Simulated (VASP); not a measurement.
# Ni2SeF2 (P6mm) in VASP: single point with PBE

Aim: the single point of Ni2SeF2 with PBE.

Everything below comes from runs of VASP 6.6.1. Logs are shortened: lines on timing, memory, paths and dates and some standing lists are left out, and cuts for length are marked.

## 1. The cell of the first run

The structure is hexagonal, space group P6mm (No. 183). Conventional cell: a = 4.499 Å, b = 4.499 Å, c = 3.731 Å, α = 90.00°, β = 90.00°, γ = 120.00°. Ni (site symmetry 3m) has 2 F at 1.85 to 1.88 Å and 3 Ni at 2.60 Å and 3 Se at 2.60 Å within 2.7 Å. Se (site symmetry 6mm) has 6 Ni at 2.60 Å and 12 F at 3.13 to 3.27 Å within 3.4 Å. F (site symmetry 3m) has 2 Ni at 1.85 to 1.88 Å and 3 F at 2.60 Å within 2.6 Å.

The cell was generated, and may not be a known phase.

## 2. Single point, PBE, collinear spin, ferromagnetic start

INCAR

```
PREC = Accurate
ENCUT = 600
EDIFF = 1E-6
ISMEAR = 0
SIGMA = 0.15
LREAL = F
LASPH = T
NELM = 200
ALGO = Normal
ISIF = 2
LWAVE = F
LCHARG = F
ISPIN = 2
MAGMOM = 2 2 0 0 0
LORBIT = 11
LMAXMIX = 4
GGA = PE
NBANDS = 32
GGA_COMPAT = F
```

KPOINTS

```
Automatic mesh
0
Gamma
  3 3 3
```

POSCAR

```
Ni2SeF2
1.0
    4.4985008475     -0.0000000029      0.0000000000
   -2.2492504213      3.8958160143      0.0000000000
    0.0000000000      0.0000000000      3.7308055290
Ni Se F
2 1 2
Direct
    0.3333333333      0.6666666667      0.2202496565
    0.6666666667      0.3333333333      0.2202496565
    0.0000000000      0.0000000000      1.1831809510
    0.3333333333      0.6666666667      0.7165247980
    0.6666666667      0.3333333333      0.7165247980
```

Potentials or basis: VASP PAW PBE potentials, release 64 (Ni, Se, F).

Launch:

```bash
$ cat potpaw_PBE.64/Ni/POTCAR potpaw_PBE.64/Se/POTCAR potpaw_PBE.64/F/POTCAR > POTCAR
$ mpirun -np 1 vasp_std > vasp.out
```

OUTCAR:

```text
PREC = Accurate
   ENCUT = 600
   EDIFF = 1E-6
   ISMEAR = 0
   LREAL = F
   LASPH = T
   NELM = 200
   ISIF = 2
   ISPIN = 2
   LORBIT = 11
   GGA = PE

 ion  position               nearest neighbor table
   1  0.333  0.667  0.220-   4 1.85   4 1.88   2 2.60   2 2.60   2 2.60   3 2.60   3 2.60   3 2.60

   2  0.667  0.333  0.220-   5 1.85   5 1.88   1 2.60   1 2.60   1 2.60   3 2.60   3 2.60   3 2.60

   3  0.000  0.000  0.183-   1 2.60   2 2.60   2 2.60   1 2.60   2 2.60   1 2.60
   4  0.333  0.667  0.717-   1 1.85   1 1.88
   5  0.667  0.333  0.717-   2 1.85   2 1.88

  LATTYP: Found a hexagonal cell.
 ALAT       =     4.4985008475
 C/A-ratio  =     0.8293441872

  Lattice vectors:

 A1 = (   4.4985008475,  -0.0000000029,   0.0000000000)
 A2 = (  -2.2492504213,   3.8958160143,   0.0000000000)
 A3 = (   0.0000000000,   0.0000000000,   3.7308055290)

Analysis of symmetry for initial positions (statically):
=====================================================================
 Subroutine PRICEL returns:
 Original cell was already a primitive cell.

 Routine SETGRP: Setting up the symmetry group for a
 hexagonal supercell.

 Subroutine GETGRP returns: Found 12 space group operations
 (whereof 12 operations were pure point group operations)
 out of a pool of 24 trial point group operations.

The static configuration has the point symmetry C_6v.

Analysis of symmetry for dynamics (positions and initial velocities):
=====================================================================
 Subroutine PRICEL returns:
 Original cell was already a primitive cell.

 Routine SETGRP: Setting up the symmetry group for a
 hexagonal supercell.

 Subroutine GETGRP returns: Found 12 space group operations
 (whereof 12 operations were pure point group operations)
 out of a pool of 24 trial point group operations.

The dynamic configuration has the point symmetry C_6v.

Analysis of structural, dynamic, and magnetic symmetry:
=====================================================================
 Subroutine PRICEL returns:
 Original cell was already a primitive cell.

 Routine SETGRP: Setting up the symmetry group for a
 hexagonal supercell.

 Subroutine GETGRP returns: Found 12 space group operations
 (whereof 12 operations were pure point group operations)
 out of a pool of 24 trial point group operations.

The overall configuration has the point symmetry C_6v.

 Subroutine INISYM returns: Found 12 space group operations
 (whereof 12 operations are pure point group operations),
 and found     1 'primitive' translations

----------------------------------------------------------------------------------------

                                     Primitive cell

  volume of cell :      65.3836

  direct lattice vectors                    reciprocal lattice vectors
     4.498500847 -0.000000003  0.000000000     0.222296279  0.128342816  0.000000000
    -2.249250421  3.895816014  0.000000000     0.000000000  0.256685633  0.000000000
     0.000000000  0.000000000  3.730805529     0.000000000  0.000000000  0.268038629

  length of vectors
     4.498500847  4.498500848  3.730805529     0.256685633  0.256685633  0.268038629

  position of ions in fractional coordinates (direct lattice)
     0.333333333  0.666666667  0.220249657
     0.666666667  0.333333333  0.220249657
     0.000000000  0.000000000  0.183180951
     0.333333333  0.666666667  0.716524798
     0.666666667  0.333333333  0.716524798

  ion indices of the primitive-cell ions
   primitive index   ion index
                 1           1
                 2           2
                 3           3
                 4           4
                 5           5

----------------------------------------------------------------------------------------

 KPOINTS: Automatic mesh

Automatic generation of k-mesh.
 Grid dimensions read from file:
 generate k-points for:    3    3    3

 Generating k-lattice:

  Cartesian coordinates                     Fractional coordinates (reciprocal lattice)
     0.074098760  0.042780939  0.000000000     0.333333333  0.000000000  0.000000000
     0.000000000  0.085561878  0.000000000    -0.000000000  0.333333333  0.000000000
     0.000000000  0.000000000  0.089346210     0.000000000  0.000000000  0.333333333

  Length of vectors
     0.085561878  0.085561878  0.089346210

  Shift w.r.t. Gamma in fractional coordinates (k-lattice)
     0.000000000  0.000000000  0.000000000

 Subroutine IBZKPT returns following result:
 ===========================================

 Found      6 irreducible k-points:

 Following reciprocal coordinates:
            Coordinates               Weight
  0.000000  0.000000  0.000000      1.000000
  0.333333  0.000000  0.000000      6.000000
  0.333333  0.333333  0.000000      2.000000
  0.000000  0.000000  0.333333      2.000000
  0.333333  0.000000  0.333333     12.000000
  0.333333  0.333333  0.333333      4.000000
   k-points           NKPTS =      6   k-points in BZ     NKDIM =      6   number of bands    NBANDS=     32
   number of dos      NEDOS =    301   number of ions     NIONS =      5
   total plane-waves  NPLWV =  38880
   dimension x,y,z NGX =    36 NGY =   36 NGZ =   30
   dimension x,y,z NGXF=    72 NGYF=   72 NGZF=   60
   ions per type =               2   1   2
   NGX,Y,Z   is equivalent  to a cutoff of  13.30, 13.30, 13.37 a.u.
   NGXF,Y,Z  is equivalent  to a cutoff of  26.61, 26.61, 26.74 a.u.
 SYSTEM =  unknown system
   PREC   = accura    normal or accurate (medium, high low for compatibility)
   ISTART =      0    job   : 0-new  1-cont  2-samecut
   ICHARG =      2    charge: 1-file 2-atom 10-const
   ISPIN  =      2    spin polarized calculation?
   LNONCOLLINEAR =      F non collinear calculations
   LSORBIT =      F    spin-orbit coupling
   LASPH  =      T    aspherical Exc in radial PAW
   ENCUT  =  600.0 eV  44.10 Ry    6.64 a.u.   8.98  8.98  7.45*2*pi/ulx,y,z
   NELM   =    200;   NELMIN=  2; NELMDL= -5     # of ELM steps
   EDIFF  = 0.1E-05   stopping-criterion for ELM
   LREAL  =      F    real-space projection
   EDIFFG = 0.1E-04   stopping-criterion for IOM
   NSW    =      0    number of steps for IOM
   IBRION =     -1    ionic relax: 0-MD 1-quasi-New 2-CG
   NFREE  =      0    steps in history (QN), initial steepest desc. (CG)
   ISIF   =      2    stress and relaxation
   ISYM   =      2    0-nonsym 1-usesym 2-fastsym
   POTIM  = 0.5000    time-step for ionic-motion
   TEBEG  =    0.0;   TEEND  =   0.0 temperature during run
   PSTRESS=    0.0 pullay stress
   NELECT =      40.0000    total number of electrons
   NUPDOWN=      -1.0000    fix difference up-down
   EMIN   =  10.00;   EMAX   =-10.00  energy-range for DOS
   EFERMI =   0.00;   METHOD = LEGACY
   ISMEAR =     0;   SIGMA  =   0.15  broadening in eV -4-tet -1-fermi 0-gaus
   EFERMI_NEDOS =   21; number of points for ismear=-14 and -15
   IALGO  =     38    algorithm
   IMIX   =      4    mixing-type and parameters
     AMIX     =   0.40;   BMIX     =  1.00
     AMIX_MAG =   1.60;   BMIX_MAG =  1.00
  volume/ion in A,a.u.               =      13.08        88.25
  Fermi-wavevector in a.u.,A,eV,Ry     =   1.389756  2.626258 26.278586  1.931422
  Thomas-Fermi vector in A             =   2.513756
   LORBIT       =     11    0 simple, 1 ext, 2 COOP (PROOUT), +10 PAW based schemes
   GGA     = PE    functional components
   LHFCALC =     F    Hartree Fock is set to
   AEXX    =    0.0000 exact exchange contribution
   IVDW    =     0    specifies the selected vdW correction
   LEPSILON=     F    determine dielectric tensor
   LRPA    =     F    only Hartree local field effects (RPA)
 spin polarized calculation
 Gauss-broadening in eV      SIGMA  =   0.15
  energy-cutoff  :      600.00
  volume of cell :       65.38
 maximum number of plane-waves:      2205
 NGX is ok and might be reduce to    36

 number of electron      40.0000018 magnetization       1.3354413

 Free energy of the ion-electron system (eV)
  ---------------------------------------------------
  ext. energy  EPLUGINS =         0.00000000
  ---------------------------------------------------
  free energy    TOTEN  =       -21.87914157 eV

  energy without entropy =      -21.83921632  energy(sigma->0) =      -21.85917895

 E-fermi :   4.3038     XC(G=0): -10.9442

 val. band max:        4.2878346180   @ k =   0.0000   0.0000   0.0000
 cond. band min:       4.3214976041   @ k =   0.3333   0.0000   0.3333
 fundamental gap:      0.0336629861
 Fermi energy:         4.3037669807

 spin component 1

 k-point     1 :       0.0000    0.0000    0.0000
  band No.  band energies     occupation
      1     -19.1230      1.00000
      2     -18.5223      1.00000
      3      -8.8058      1.00000
      4      -1.7721      1.00000
      5      -0.9032      1.00000
      6      -0.5350      1.00000
[... 24 lines left out ...]
     31      19.7144      0.00000
     32      19.7144      0.00000

 k-point     2 :       0.3333    0.0000    0.0000
  band No.  band energies     occupation
      1     -18.9950      1.00000
      2     -18.6504      1.00000
      3      -8.6806      1.00000
      4      -1.5759      1.00000
      5      -1.1700      1.00000
      6      -1.1511      1.00000
[... 24 lines left out ...]
     31      18.3590      0.00000
     32      18.8378      0.00000
[... 103 lines left out ...]
     31      17.7791      0.00000
     32      18.9866      0.00000

 k-point     6 :       0.3333    0.3333    0.3333
  band No.  band energies     occupation
      1     -18.6821      1.00000
      2     -18.6821      1.00000
      3      -8.3857      1.00000
      4      -2.8435      1.00000
      5      -2.8435      1.00000
      6      -1.5029      1.00000
[... 24 lines left out ...]
     31      19.8671      0.00000
     32      19.8671      0.00000
 Fermi energy:         4.3037669807

 spin component 2

 k-point     1 :       0.0000    0.0000    0.0000
  band No.  band energies     occupation
      1     -19.0789      1.00000
      2     -18.4759      1.00000
      3      -8.7103      1.00000
      4      -1.7273      1.00000
      5      -0.8589      1.00000
      6      -0.4899      1.00000
[... 24 lines left out ...]
     31      19.7413      0.00000
     32      19.7413      0.00000

 k-point     2 :       0.3333    0.0000    0.0000
  band No.  band energies     occupation
      1     -18.9505      1.00000
      2     -18.6046      1.00000
      3      -8.5903      1.00000
      4      -1.5276      1.00000
      5      -1.1150      1.00000
      6      -1.0520      1.00000
[... 24 lines left out ...]
     31      18.4760      0.00000
     32      18.9490      0.00000
[... 103 lines left out ...]
     31      17.8855      0.00000
     32      19.1534      0.00000

 k-point     6 :       0.3333    0.3333    0.3333
  band No.  band energies     occupation
      1     -18.6401      1.00000
      2     -18.6401      1.00000
      3      -8.2953      1.00000
      4      -2.6988      1.00000
      5      -2.6988      1.00000
      6      -1.4317      1.00000
[... 24 lines left out ...]
     31      19.9170      0.00000
     32      19.9170      0.00000

------------------------ aborting loop because EDIFF is reached ----------------------------------------

  FORCE on cell =-STRESS in cart. coord.  units (eV):
  Direction    XX          YY          ZZ          XY          YZ          ZX
  --------------------------------------------------------------------------------------
  -------------------------------------------------------------------------------------
  Total        0.3236120      0.3236120     -0.1795703     -0.0000000     -0.0000000      0.0000000
  in kB        7.9298742      7.9298742     -4.4002389     -0.0000000     -0.0000000      0.0000000
  external PRESSURE =       3.8198365 kB  Pullay stress =       0.0000000 kB

 VOLUME and BASIS-vectors are now :
 -----------------------------------------------------------------------------
  energy-cutoff  :      600.00
  volume of cell :       65.38
      direct lattice vectors                 reciprocal lattice vectors
     4.498500847 -0.000000003  0.000000000     0.222296279  0.128342816  0.000000000
    -2.249250421  3.895816014  0.000000000     0.000000000  0.256685633  0.000000000
     0.000000000  0.000000000  3.730805529     0.000000000  0.000000000  0.268038629

 POSITION                                       TOTAL-FORCE (eV/Angst)
 -----------------------------------------------------------------------------------
      0.00000      2.59721      0.82171         0.000000     -0.000000     -0.147906
      2.24925      1.29861      0.82171         0.000000      0.000000     -0.147906
      0.00000      0.00000      0.68341        -0.000000      0.000000      0.152080
      0.00000      2.59721      2.67321        -0.000000     -0.000000      0.071865
      2.24925      1.29861      2.67321         0.000000     -0.000000      0.071865
 -----------------------------------------------------------------------------------
    total drift:                               -0.000000     -0.000000      0.000038

  FREE ENERGIE OF THE ION-ELECTRON SYSTEM (eV)
  ---------------------------------------------------
  free  energy   TOTEN  =       -21.8791415714 eV

  energy  without entropy=      -21.8392163239  energy(sigma->0) =      -21.85917895

 total charge

# of ion       s       p       d       tot
------------------------------------------
    1        0.372   0.413   8.329   9.113
    2        0.372   0.413   8.329   9.113
    3        1.480   2.174   0.048   3.702
    4        1.733   4.355   0.000   6.087
    5        1.733   4.355   0.000   6.087
--------------------------------------------------
tot          5.688  11.709  16.706  34.103

 magnetization (x)

# of ion       s       p       d       tot
------------------------------------------
    1        0.012   0.010   0.566   0.589
    2        0.012   0.010   0.566   0.589
    3        0.011   0.055   0.002   0.069
    4        0.004   0.014   0.000   0.019
    5        0.004   0.014   0.000   0.019
--------------------------------------------------
tot          0.045   0.104   1.135   1.284
```

Run time: 43 s. Hardware: 1 thread of Intel Xeon 8481C, shared host; peak memory 0.23 GiB.

What came out:

```yaml
Free_energy: -21.8791 eV
Pressure: 0.4 GPa
Largest_force: 0.152 eV/Å
Net_moment: 1.34 μB per cell
Site_moments: Ni +0.59; Se +0.07; F +0.02 μB
Valence_electrons_inside_the_program's_atomic_spheres: Ni 9.11; Se 3.70; F 6.09
```

Forces on the atoms (eV/Å):
```
Ni   0.000  0.000 -0.148
Ni   0.000  0.000 -0.148
Se   0.000  0.000  0.152
F    0.000  0.000  0.072
F    0.000  0.000  0.072
```

Stress tensor (GPa, compression positive):
```
 0.79  0.00  0.00
 0.00  0.79  0.00
 0.00  0.00 -0.44
```

Caveat: the k points lie up to 0.56 Å⁻¹ apart; semilocal functionals often make such compounds metallic where correlation or magnetic order opens a gap, which also shifts bond lengths. With open d or f shells a metallic result of PBE can be an artefact of self-interaction; +U or a hybrid may open a gap.
